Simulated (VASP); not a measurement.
# AlP (zincblende type) (F-43m) in VASP: notebook

Runs on AlP (zincblende type). Level: PBE. Tasks: single point, relaxation of cell and atoms.

Everything below comes from runs of VASP 6.6.1. Logs are shortened: lines on timing, memory, paths and dates and some standing lists are left out, and cuts for length are marked.

### Step 1. The cell of the first run

The structure is cubic, space group F-43m (No. 216). The conventional cell has a = 5.349 Å, b = 5.349 Å, c = 5.349 Å, α = 90.00°, β = 90.00°, γ = 90.00°. Within 3.1 Å of Al (site symmetry -43m) lie 4 P at 2.32 Å. P (site symmetry -43m) has 4 Al at 2.32 Å within 3.1 Å.

### Step 2. Single point, PBE

Input file INCAR:

```
SYSTEM = AlP
ALGO     = Normal         ! electronic algorithm
EDIFF    = 1E-6           ! SCF threshold, eV
ENCUT    = 500            ! plane-wave cutoff, eV
GGA      = PE             ! functional
GGA_COMPAT= .False.      
ISIF     = 2              ! what is computed and relaxed
ISMEAR   = -1             ! smearing method
LASPH    = .True.         ! aspherical terms in the spheres
LCHARG   = .False.        ! write CHGCAR
LREAL    = .False.        ! projectors in reciprocal space
LWAVE    = .False.        ! write WAVECAR
NBANDS   = 11             ! bands
NELM     = 120            ! most SCF steps
PREC     = Accurate       ! precision mode
SIGMA    = 0.08           ! smearing width, eV
```

Input file KPOINTS:

```
k-points
0
Gamma
  13 13 13
  0 0 0
```

Input file POSCAR:

```
AlP
1.0
    0.0000000000      2.6744254053      2.6744254053
    2.6744254053      0.0000000000      2.6744254053
    2.6744254053      2.6744254053      0.0000000000
Al P
1 1
Direct
    0.0000000000      0.0000000000      0.0000000000
    0.2500000000      0.2500000000      0.2500000000
```

Potentials or basis: VASP PAW PBE potentials, release 64 (Al, P).

On the command line:

```sh
cat potpaw_PBE.64/Al/POTCAR potpaw_PBE.64/P/POTCAR > POTCAR
mpirun -np 1 vasp_std > vasp.out
```

OUTCAR:

```text
SYSTEM = AlP
   EDIFF = 1E-6
   ENCUT = 500
   GGA = PE
   ISIF = 2
   ISMEAR = -1
   LASPH = .True.
   LREAL = .False.
   NELM = 120
   PREC = Accurate

 ion  position               nearest neighbor table
   1  0.000  0.000  0.000-   2 2.32   2 2.32   2 2.32   2 2.32
   2  0.250  0.250  0.250-   1 2.32   1 2.32   1 2.32   1 2.32

  LATTYP: Found a face centered cubic cell.
 ALAT       =     5.3488508106

  Lattice vectors:

 A1 = (   0.0000000000,   2.6744254053,   2.6744254053)
 A2 = (   2.6744254053,   0.0000000000,   2.6744254053)
 A3 = (   2.6744254053,   2.6744254053,   0.0000000000)

Analysis of symmetry for initial positions (statically):
=====================================================================
 Subroutine PRICEL returns:
 Original cell was already a primitive cell.

 Routine SETGRP: Setting up the symmetry group for a
 face centered cubic supercell.

 Subroutine GETGRP returns: Found 24 space group operations
 (whereof 24 operations were pure point group operations)
 out of a pool of 48 trial point group operations.

The static configuration has the point symmetry T_d .

Analysis of symmetry for dynamics (positions and initial velocities):
=====================================================================
 Subroutine PRICEL returns:
 Original cell was already a primitive cell.

 Routine SETGRP: Setting up the symmetry group for a
 face centered cubic supercell.

 Subroutine GETGRP returns: Found 24 space group operations
 (whereof 24 operations were pure point group operations)
 out of a pool of 48 trial point group operations.

The dynamic configuration has the point symmetry T_d .

 Subroutine INISYM returns: Found 24 space group operations
 (whereof 24 operations are pure point group operations),
 and found     1 'primitive' translations

----------------------------------------------------------------------------------------

                                     Primitive cell

  volume of cell :      38.2579

  direct lattice vectors                    reciprocal lattice vectors
     0.000000000  2.674425405  2.674425405    -0.186956046  0.186956046  0.186956046
     2.674425405  0.000000000  2.674425405     0.186956046 -0.186956046  0.186956046
     2.674425405  2.674425405  0.000000000     0.186956046  0.186956046 -0.186956046

  length of vectors
     3.782208680  3.782208680  3.782208680     0.323817371  0.323817371  0.323817371

  position of ions in fractional coordinates (direct lattice)
     0.000000000  0.000000000  0.000000000
     0.250000000  0.250000000  0.250000000

[... 79 lines left out ...]
   NSW    =      0    number of steps for IOM
   IBRION =     -1    ionic relax: 0-MD 1-quasi-New 2-CG
   NFREE  =      0    steps in history (QN), initial steepest desc. (CG)
   ISIF   =      2    stress and relaxation
   ISYM   =      2    0-nonsym 1-usesym 2-fastsym
   POTIM  = 0.5000    time-step for ionic-motion
   TEBEG  =    0.0;   TEEND  =   0.0 temperature during run
   PSTRESS=    0.0 pullay stress
   NELECT =       8.0000    total number of electrons
   NUPDOWN=      -1.0000    fix difference up-down
   EMIN   =  10.00;   EMAX   =-10.00  energy-range for DOS
   EFERMI =   0.00;   METHOD = LEGACY
   ISMEAR =    -1;   SIGMA  =   0.08  broadening in eV -4-tet -1-fermi 0-gaus
   EFERMI_NEDOS =   21; number of points for ismear=-14 and -15
   IALGO  =     38    algorithm
   IMIX   =      4    mixing-type and parameters
     AMIX     =   0.40;   BMIX     =  1.00
     AMIX_MAG =   1.60;   BMIX_MAG =  1.00
  volume/ion in A,a.u.               =      19.13       129.09
  Fermi-wavevector in a.u.,A,eV,Ry     =   0.971697  1.836242 12.846562  0.944196
  Thomas-Fermi vector in A             =   2.101936
   LORBIT       =      0    0 simple, 1 ext, 2 COOP (PROOUT), +10 PAW based schemes
   GGA     = PE    functional components
   LHFCALC =     F    Hartree Fock is set to
   AEXX    =    0.0000 exact exchange contribution
   IVDW    =     0    specifies the selected vdW correction
   LEPSILON=     F    determine dielectric tensor
   LRPA    =     F    only Hartree local field effects (RPA)
 non-spin polarized calculation
  energy-cutoff  :      500.00
  volume of cell :       38.26
 maximum number of plane-waves:       984
   NGX = 13   NGY = 13   NGZ = 13

 number of electron       7.9999999 magnetization

 Free energy of the ion-electron system (eV)
  ---------------------------------------------------
  ext. energy  EPLUGINS =         0.00000000
  ---------------------------------------------------
  free energy    TOTEN  =       -10.29123993 eV

  energy without entropy =      -10.29123785  energy(sigma->0) =      -10.29123889

 E-fermi :   5.9513     XC(G=0):  -9.4513

 val. band max:        5.1614612349   @ k =   0.0000   0.0000   0.0000
 cond. band min:       6.6532407571   @ k =   0.4615   0.4615   0.0000
 fundamental gap:      1.4917795222
 Fermi energy:         5.9513116775

 k-point     1 :       0.0000    0.0000    0.0000
  band No.  band energies     occupation
      1      -6.7095      2.00000
      2       5.1615      1.99990
      3       5.1615      1.99990
      4       5.1615      1.99990
      5       9.0030      0.00000
      6       9.8084      0.00000
      7       9.8084      0.00000
      8       9.8084      0.00000
      9      14.0645      0.00000
     10      14.0645      0.00000
     11      15.8975      0.00000
[... 309 lines left out ...]
 k-point    24 :       0.4615    0.1538    0.0000
  band No.  band energies     occupation
      1      -4.9079      2.00000
      2      -0.0571      2.00000
      3       3.3193      2.00000
      4       3.9130      2.00000
      5       8.5900      0.00000
      6      10.3099      0.00000
      7      11.1431      0.00000
      8      12.4537      0.00000
      9      15.6160      0.00000
     10      17.1265      0.00000
     11      18.0650      0.00000

 [... further k-points ...]
[... 5 lines left out ...]
  --------------------------------------------------------------------------------------
  -------------------------------------------------------------------------------------
  Total        2.0488031      2.0488031      2.0488031      0.0000000      0.0000000      0.0000000
  in kB       85.8004059     85.8004059     85.8004059      0.0000000      0.0000000      0.0000000
  external PRESSURE =      85.8004059 kB  Pullay stress =       0.0000000 kB

 VOLUME and BASIS-vectors are now :
 -----------------------------------------------------------------------------
  energy-cutoff  :      500.00
  volume of cell :       38.26
      direct lattice vectors                 reciprocal lattice vectors
     0.000000000  2.674425405  2.674425405    -0.186956046  0.186956046  0.186956046
     2.674425405  0.000000000  2.674425405     0.186956046 -0.186956046  0.186956046
     2.674425405  2.674425405  0.000000000     0.186956046  0.186956046 -0.186956046

 POSITION                                       TOTAL-FORCE (eV/Angst)
 -----------------------------------------------------------------------------------
      0.00000      0.00000      0.00000         0.000000      0.000000      0.000000
      1.33721      1.33721      1.33721        -0.000000     -0.000000     -0.000000
 -----------------------------------------------------------------------------------
    total drift:                                0.000000      0.000000      0.000000

  FREE ENERGIE OF THE ION-ELECTRON SYSTEM (eV)
  ---------------------------------------------------
  free  energy   TOTEN  =       -10.2912399329 eV

  energy  without entropy=      -10.2912378507  energy(sigma->0) =      -10.29123889
```

Wall time 16 s (1 thread of AMD EPYC 9R45 (Zen 5), shared host); peak memory 0.14 GiB.

Results:

```
Free energy            : -10.2912 eV
Pressure               : 8.6 GPa
Band gap on the k mesh : 1.49 eV, indirect (least direct gap 3.70 eV)
```

A k mesh can miss the band edges.

### Step 3. Single point, PBE

Input file INCAR:

```
SYSTEM = AlP
PREC = Accurate
ENCUT = 500
EDIFF = 1E-6
ISMEAR = -1
SIGMA = 0.08
LREAL = .False.
LASPH = .True.
NELM = 120
ALGO = Normal
ISIF = 2
LWAVE = .False.
LCHARG = .True.
GGA = PE
LELF = .True.
LVHAR = .True.
NBANDS = 11
GGA_COMPAT = .False.
```

Input file KPOINTS:

```
regular mesh
0
Gamma
  13 13 13
  0 0 0
```

Input file POSCAR:

```
AlP
1.0
    0.0000000000      2.6738749625      2.6738749625
    2.6738749625      0.0000000000      2.6738749625
    2.6738749625      2.6738749625      0.0000000000
Al P
1 1
Direct
    0.0000000000      0.0000000000      0.0000000000
    0.2500000000      0.2500000000      0.2500000000
```

Potentials or basis: VASP PAW PBE potentials, release 64 (Al, P).

On the command line:

```sh
cat potpaw_PBE.64/Al/POTCAR potpaw_PBE.64/P/POTCAR > POTCAR
mpirun -np 1 vasp_std > vasp.out
```

Wall time 17 s (1 thread of AMD EPYC 9R45 (Zen 5), shared host); peak memory 0.14 GiB.

The run converged. Its results:

- Free energy: -10.2900 eV
- Pressure: 8.7 GPa
- Band gap on the k mesh: 1.49 eV, indirect (least direct gap 3.70 eV)

Levels at points of the mesh, in eV from the valence-band top:
```
           k point  band 1  band 2  band 3  band 4  band 5  band 6  band 7  band 8  band 9
(0.00, 0.00, 0.00)  -11.87    0.00    0.00    0.00    3.85    4.65    4.65    4.65    8.90
```

A k mesh can miss the band edges. As with any semilocal functional, this PBE gap is likely too small.

### Step 4. Relaxation of cell and atoms, PBE, target pressure 8.7 GPa, at which the enthalpy is minimised

This run uses another cell than the first one, of 17.75 Å³/atom, 0.928 times its volume.

Input file INCAR:

```
  PREC = Accurate
  ENCUT = 500
  EDIFF = 1E-7
  ISMEAR = -1
  SIGMA = 0.08
  LREAL = False
  LASPH = True
  NELM = 120
  ALGO = Normal
  ISIF = 3
  LWAVE = False
  LCHARG = False
  GGA = PE
  IBRION = 2
  NSW = 60
  EDIFFG = -0.005
  PSTRESS = 87.0
  GGA_COMPAT = False
  NELMIN = 4
```

Input file KPOINTS:

```
Automatic mesh
0
Gamma
  13 13 13
```

Input file POSCAR:

```
AlP
1.0
    0.0000000000      2.6086064714      2.6086064714
    2.6086064714      0.0000000000      2.6086064714
    2.6086064714      2.6086064714      0.0000000000
Al P
1 1
Direct
    0.0000000000      0.0000000000      0.0000000000
    0.2500000000      0.2500000000      0.2500000000
```

On the command line:

```sh
cat potpaw_PBE.64/Al/POTCAR potpaw_PBE.64/P/POTCAR > POTCAR
mpirun -np 1 vasp_std > vasp.out
```

It took 79 s on 1 thread of AMD EPYC 9R45 (Zen 5), shared host; peak memory 0.13 GiB.

It converged, with:

```yaml
Free_energy: -10.2879 eV
Relaxed_volume: 19.10 Å³/atom
Relaxed_cell: a = 3.780 Å, b = 3.780 Å, c = 3.780 Å, α = 60.00°, β = 60.00°, γ = 60.00°
Space_group_after_relaxing_to_0.05_Å: F-43m (No. 216)
Energy_change_on_relaxing_the_enthalpy_is_what_falls: -112.8 meV/atom
Ionic_steps: 16
Pressure_after_relaxing: 8.7 GPa
Band_gap_on_the_k_mesh: 1.49 eV, indirect (least direct gap 3.70 eV)
```

Step by step:
```
step  energy change (eV)  largest force (eV/Å)  pressure (GPa)  volume (Å³)
   1              0.0000                0.0000           18.59        35.50
   2             -0.3141                0.0000            0.58        41.43
   3             -0.2285                0.0000            8.58        38.26
   4             -0.2254                0.0000            8.75        38.20
   5             -0.2254                0.0000            8.75        38.20
   6             -0.2255                0.0000            8.75        38.20
   7             -0.2255                0.0000            8.75        38.20
   8             -0.2255                0.0000            8.75        38.20
   9             -0.2255                0.0000            8.75        38.20
  10             -0.2255                0.0000            8.75        38.20
  11             -0.2255                0.0000            8.75        38.20
  12             -0.2255                0.0000            8.75        38.20
  13             -0.2255                0.0000            8.75        38.20
  14             -0.2255                0.0000            8.75        38.20
  15             -0.2256                0.0000            8.75        38.20
  16             -0.2257                0.0000            8.74        38.20
```

Final structure:
```
CELL_PARAMETERS angstrom
0.00000 2.67317 2.67317
2.67317 0.00000 2.67317
2.67317 2.67317 0.00000
ATOMIC_POSITIONS crystal
Al 0.00000 0.00000 0.00000
P 0.25000 0.25000 0.25000
```

Levels at points of the mesh, in eV from the valence-band top:
```tsv
k point	band 1	band 2	band 3	band 4	band 5	band 6	band 7	band 8
(0.00, 0.00, 0.00)	-11.88	0.00	0.00	0.00	3.85	4.65	4.65	4.65
```

Caveat: the cell is relaxed towards a set pressure, so the enthalpy falls and the energy may rise. A k mesh can miss the band edges.

### Step 5. Relaxation of cell and atoms, PBE, target pressure 8.7 GPa, at which the enthalpy is minimised

Input file INCAR:

```
SYSTEM = AlP
PREC = Accurate
ENCUT = 500
EDIFF = 1E-7
ISMEAR = -1
SIGMA = 0.08
LREAL = .False.
LASPH = .True.
NELM = 120
ALGO = Normal
ISIF = 3
LWAVE = .False.
LCHARG = .False.
GGA = PE
IBRION = 2
NSW = 32
EDIFFG = -0.005
PSTRESS = 87.0
GGA_COMPAT = .False.
NELMIN = 4
```

Input file KPOINTS:

```
regular mesh
0
Gamma
  13 13 13
  0 0 0
```

Input file POSCAR:

```
AlP
1.0
    0.0000000000      2.6744254053      2.6744254053
    2.6744254053      0.0000000000      2.6744254053
    2.6744254053      2.6744254053      0.0000000000
Al P
1 1
Direct
    0.0000000000      0.0000000000      0.0000000000
    0.2500000000      0.2500000000      0.2500000000
```

Potentials or basis: VASP PAW PBE potentials, release 64 (Al, P).

On the command line:

```sh
cat potpaw_PBE.64/Al/POTCAR potpaw_PBE.64/P/POTCAR > POTCAR
mpirun -np 1 vasp_std > vasp.out
```

OUTCAR:

```text
SYSTEM = AlP
   PREC = Accurate
   ENCUT = 500
   EDIFF = 1E-7
   ISMEAR = -1
   LREAL = .False.
   LASPH = .True.
   NELM = 120
   ISIF = 3
   GGA = PE
   IBRION = 2
   NSW = 32
   EDIFFG = -0.005
   PSTRESS = 87.0
   NELMIN = 4

 ion  position               nearest neighbor table
   1  0.000  0.000  0.000-   2 2.32   2 2.32   2 2.32   2 2.32
   2  0.250  0.250  0.250-   1 2.32   1 2.32   1 2.32   1 2.32

  LATTYP: Found a face centered cubic cell.
 ALAT       =     5.3488508106

  Lattice vectors:

 A1 = (   0.0000000000,   2.6744254053,   2.6744254053)
 A2 = (   2.6744254053,   0.0000000000,   2.6744254053)
 A3 = (   2.6744254053,   2.6744254053,   0.0000000000)

Analysis of symmetry for initial positions (statically):
=====================================================================
[... 254 lines left out ...]
  free energy    TOTEN  =       -10.28897597 eV

  energy without entropy =      -10.28897386  energy(sigma->0) =      -10.28897491

 E-fermi :   5.9609     XC(G=0):  -9.4556

 val. band max:        5.1722071579   @ k =   0.0000   0.0000   0.0000
 cond. band min:       6.6616077582   @ k =   0.4615   0.4615   0.0000
 fundamental gap:      1.4894006004
 Fermi energy:         5.9608800132

 k-point     1 :       0.0000    0.0000    0.0000
  band No.  band energies     occupation
      1      -6.7055      2.00000
      2       5.1722      1.99990
      3       5.1722      1.99990
      4       5.1722      1.99990
      5       9.0234      0.00000
      6       9.8206      0.00000
      7       9.8206      0.00000
      8       9.8206      0.00000
[... 243 lines left out ...]
 k-point    24 :       0.4615    0.1538    0.0000
  band No.  band energies     occupation
      1      -4.9012      2.00000
      2      -0.0506      2.00000
      3       3.3284      2.00000
      4       3.9224      2.00000
      5       8.6016      0.00000
      6      10.3235      0.00000
      7      11.1552      0.00000
      8      12.4684      0.00000

 [... further k-points ...]
[... 5 lines left out ...]
  --------------------------------------------------------------------------------------
  -------------------------------------------------------------------------------------
  Total        2.0762214      2.0762214      2.0762214      0.0000000      0.0000000      0.0000000
  in kB       87.0442158     87.0442158     87.0442158      0.0000000      0.0000000      0.0000000
  external PRESSURE =       0.0442158 kB  Pullay stress =      87.0000000 kB
[... 21 lines left out ...]
  energy  without entropy=      -10.2889738597  energy(sigma->0) =      -10.28897491

  enthalpy is  TOTEN    =        -8.2138092177 eV   P V=        2.0751667507

 reached required accuracy - stopping structural energy minimisation
```

OSZICAR:

```text
N       E                     dE             d eps       ncg     rms          rms(c)
DAV:   1     0.125751285924E+02    0.12575E+02   -0.32238E+03  1368   0.751E+02
DAV:   2    -0.101559357089E+02   -0.22731E+02   -0.21811E+02  1904   0.911E+01
DAV:   3    -0.106635069591E+02   -0.50757E+00   -0.50757E+00  1784   0.183E+01
[... 20 lines left out ...]
DAV:   2    -0.102889793036E+02    0.10274E-04   -0.24858E-05  1648   0.281E-02    0.126E-02
DAV:   3    -0.102889767248E+02    0.25788E-05   -0.83849E-06  1648   0.150E-02    0.304E-03
DAV:   4    -0.102889763649E+02    0.35989E-06   -0.18276E-07  1312   0.324E-03    0.231E-03
DAV:   5    -0.102889760246E+02    0.34033E-06   -0.56142E-08   744   0.152E-03    0.813E-04
DAV:   6    -0.102889759684E+02    0.56215E-07   -0.63627E-09   720   0.694E-04
   3 F= -.82138092E+01 E0= -.82138082E+01  d E =-.170066E-04
```

CONTCAR:

```text
AlP
   1.00000000000000
    -0.0000000000000000    2.6734461751362164    2.6734461751362164
     2.6734461751362164    0.0000000000000000    2.6734461751362164
     2.6734461751362164    2.6734461751362164    0.0000000000000000
  Al              P
     1     1
Direct
     0.0000000000000000    0.0000000000000000    0.0000000000000000
     0.2500000000000000    0.2500000000000000    0.2500000000000000

  0.00000000E+00  0.00000000E+00  0.00000000E+00
  0.00000000E+00  0.00000000E+00  0.00000000E+00
```

It took 27 s on 1 thread of AMD EPYC 9R45 (Zen 5), shared host; peak memory 0.13 GiB.

What came out:

- Free energy: -10.2890 eV
- Relaxed volume: 19.11 Å³/atom
- Relaxed cell: a = 3.781 Å, b = 3.781 Å, c = 3.781 Å, α = 60.00°, β = 60.00°, γ = 60.00°
- Space group after relaxing (to 0.05 Å): F-43m (No. 216)
- Energy change on relaxing (the enthalpy is what falls): +1.1 meV/atom
- Ionic steps: 3
- Pressure after relaxing: 8.7 GPa
- Band gap on the k mesh: 1.49 eV, indirect (least direct gap 3.70 eV)

The path:
| step | energy change (eV) | largest force (eV/Å) | pressure (GPa) | volume (Å³) |
| --- | --- | --- | --- | --- |
| 1 | 0.0000 | 0.0000 | 8.58 | 38.26 |
| 2 | 0.0044 | 0.0000 | 8.82 | 38.18 |
| 3 | 0.0023 | 0.0000 | 8.70 | 38.22 |

Final structure:
```cif
data_structure
_symmetry_space_group_name_H-M 'P 1'
_symmetry_Int_Tables_number 1
_cell_length_a 3.7808
_cell_length_b 3.7808
_cell_length_c 3.7808
_cell_angle_alpha 60.000
_cell_angle_beta 60.000
_cell_angle_gamma 60.000
_cell_volume 38.22
loop_
_atom_site_label
_atom_site_type_symbol
_atom_site_fract_x
_atom_site_fract_y
_atom_site_fract_z
_atom_site_occupancy
Al1 Al 0.00000 0.00000 0.00000 1
P1 P 0.25000 0.25000 0.25000 1
```

Caveat: the cell is relaxed towards a set pressure, so the enthalpy falls and the energy may rise. A k mesh can miss the band edges.

### Step 6. Summary

| task | cell | gap on the mesh (eV) | pressure (GPa) |
| --- | --- | --- | --- |
| single point | a = 3.782 Å, angles 60.0°, 2 atoms | 1.49 | 8.6 |
| single point | a = 3.781 Å, angles 60.0°, 2 atoms | 1.49 | 8.7 |
| relaxation of cell and atoms | relaxed to 8.7 GPa from a = 3.689 Å, angles 60.0°, 2 atoms | 1.49 | 8.7 |
| relaxation of cell and atoms | relaxed to 8.7 GPa from a = 3.782 Å, angles 60.0°, 2 atoms | 1.49 | 8.7 |

Alike in all rows: level PBE; potentials or basis VASP PAW PBE potentials, release 64 (Al, P); no spin polarisation; k mesh 13 × 13 × 13; cutoff (eV) 500; smearing fermi-dirac 0.08 eV.

Caveats: the cell is relaxed towards a set pressure, so the enthalpy falls and the energy may rise (some runs).

Total energies depend on the potentials used, so only differences within one code and one set of settings carry meaning.
